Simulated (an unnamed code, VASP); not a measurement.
Li2NbO3 in VASP and in the unnamed code

```
Li Nb O
1.0
     2.83667    0.00000    0.00000
     0.00000    2.83667    0.00000
     0.00000    0.00000    9.90244
Li Nb O
2 1 3
Direct
  0.00000 0.00000 0.02411
  0.50000 0.50000 0.49128
  0.50000 0.50000 0.15158
  0.00000 0.00000 0.65145
  0.00000 0.00000 0.32937
  0.50000 0.50000 0.85221
```

Change from the starting cell: species swapped into the Zr3TiCu2 type (P4mm, No. 99).

Alike in both runs: task relaxation of cell and atoms; functional PBE; k mesh 6 × 6 × 2; occupations gaussian, width 0.1 eV; collinear spin.

```csv
,VASP,unnamed code
version,VASP 6.6.1,unnamed code
potentials or method,"VASP PAW PBE potentials, release 64 (Li_sv, Nb_sv, O), cutoff 600 eV","scalar-relativistic, plane waves, PAW"
valence electrons in the cell,37,37
```

VASP gave:

```
gap on the k mesh at the Fermi level, each at its own relaxed structure (eV) : none
net moment per atom (μB)                                                     : 0.00
size of the moment on the site where the two differ most (μB)                : 0.00
relaxed volume (Å³/atom)                                                     : 9.49
relaxed length of the cell vector where the two differ most (Å)              : 6.488
```

Question: What did the unnamed code give for the same quantities?

Answer: gap on the k mesh at the Fermi level, each at its own relaxed structure (eV): none; net moment per atom (μB): 0.03; size of the moment on the site where the two differ most (μB): 0.17; relaxed volume (Å³/atom): 12.75; relaxed length of the cell vector where the two differ most (Å): 9.249.

Site moments also hang on the region over which each program counts them. A gap of «none» marks a metal or a gap that the smearing closes. One of these differences is far larger than is usual between the two programs; its cause wasn't traced. The unnamed code's warnings: no starting moments.

The k mesh is coarse, so the values compare programs but aren't converged. Noted on VASP's run: the cutoff is under 1.25 times that of the potentials, so the pressure is a little rough; the volume moved by over 15 %.

How long it took:

- unnamed code: 6.1 min of wall time on 1 thread of an AMD EPYC (Zen 3), started by `dft run input.yaml --threads 1 --pin off --max-ram 2560MiB --backend cpu --events-out ev --progress --plain --runs-dir out`.

Each run was timed once on a shared host, so it is rough. The unnamed code's time covers its whole relaxation, of 19 steps. The unnamed code was a development build.
